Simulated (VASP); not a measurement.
PbSeS: single point with r2SCAN

PbSeS, a slab with vacuum:

```
Pb S Se
1.0
     3.80244    0.00000    0.00000
    -1.90122    3.29301    0.00000
     0.00000    0.00000   30.60343
Pb S Se
1 1 1
Cartesian
  0.0000 2.1953 9.0700
  1.9012 1.0977 10.6957
  1.9012 1.0977 7.2343
```

| Item | Value |
| --- | --- |
| Program | VASP 6.6.1 |
| Task | single point |
| Functional | r2SCAN |
| Potentials or basis | VASP PAW PBE potentials, release 64 (Pb_d, S, Se) |
| Cutoff | 520 eV |
| k mesh | 12 × 12 × 1 |
| Occupations | fermi-dirac, width 0.02 eV |
| Spin | no spin polarisation |
| Dipole correction | yes |
| Further INCAR settings | ALGO = Normal; EDIFF = 1e-06; NBANDS = 20 |

| Item | Value |
| --- | --- |
| Largest force | 0.021 eV/Å |
| Band gap on the k mesh | zero (bands 13 and 14 overlap by 0.22 eV) |
| Work function of the upper face | 6.49 eV |
| Work function of the lower face | 6.15 eV |

Forces in eV/Å, atoms in the order of the input:
```
Pb   0.000  0.000  0.011
S    0.000  0.000  0.010
Se   0.000  0.000 -0.021
```

Levels at points of the mesh, in eV from the Fermi level:
```tsv
k point	band 11	band 12	band 13	band 14	band 15	band 16
(0.00, 0.00, 0.00)	-0.91	0.08	0.08	0.24	4.45	5.16
(0.50, 0.00, 0.00)	-2.17	-0.55	-0.48	-0.14	3.18	4.94
```

It took 14 min on 1 thread of Intel(R) Xeon(R) Platinum 8488C (Sapphire Rapids), on a shared host, peak memory 0.6 GiB.

Caveat: the PAW data sets were made with another functional, which shifts forces and pressure a little; spin-orbit coupling is left out, which moves the levels of the heavy elements.
